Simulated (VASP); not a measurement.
Zr7Ge: single point with PBE

The system is Zr7Ge.

```
Zr Ge
1.0
     6.31806    0.00000    0.00000
    -3.15903    5.47160    0.00000
     0.00000    0.00000    5.10350
Zr Ge
7 1
Direct
  0.16609 0.33217 0.00000
  0.16609 0.83391 0.00000
  0.66783 0.83391 0.00000
  0.98846 0.49423 0.50000
  0.50577 0.49423 0.50000
  0.50577 0.01154 0.50000
  0.00000 0.00000 0.50000
  0.66667 0.33333 0.00000
```

The cell was generated, and may not be a known phase.

- Program: VASP 6.6.1
- Task: single point
- Functional: PBE
- Potentials or basis: VASP PAW PBE potentials, release 64 (Zr_sv, Ge_d)
- Cutoff: 500 eV
- k mesh: 3 × 3 × 4
- Occupations: gaussian, width 0.1 eV
- Spin: no spin polarisation

| Item | Value |
| --- | --- |
| Pressure | -0.3 GPa |
| Largest force | 0.029 eV/Å |
| Band gap on the k mesh | zero (bands 49 and 50 overlap by 1.09 eV) |

Forces on the atoms (eV/Å):
```
Zr   0.000  0.029  0.000
Zr   0.025 -0.014  0.000
Zr  -0.025 -0.014  0.000
Zr  -0.017 -0.010  0.000
Zr   0.017 -0.010  0.000
Zr   0.000  0.020  0.000
Zr   0.000  0.000  0.000
Ge   0.000  0.000  0.000
```

Stress tensor (GPa, compression positive):
```
 0.05  0.00  0.00
 0.00  0.05  0.00
 0.00  0.00 -1.05
```

Levels at points of the mesh, in eV from the Fermi level:
| k point | band 46 | band 47 | band 48 | band 49 | band 50 | band 51 | band 52 | band 53 | band 54 | band 55 |
| --- | --- | --- | --- | --- | --- | --- | --- | --- | --- | --- |
| (0.00, 0.00, 0.00) | -1.46 | -1.05 | -0.09 | 0.61 | 0.64 | 0.64 | 0.99 | 1.04 | 1.12 | 1.12 |
| (0.00, 0.00, 0.50) | -0.88 | -0.84 | -0.79 | -0.37 | -0.37 | 0.82 | 0.83 | 0.89 | 0.89 | 1.66 |

Wall time 100 s on 1 thread of Intel Xeon 8481C, on a shared host, peak memory 0.32 GiB.

Caveat: the k points lie up to 0.38 Å⁻¹ apart, too coarse for converged energies and pressures of a metal.
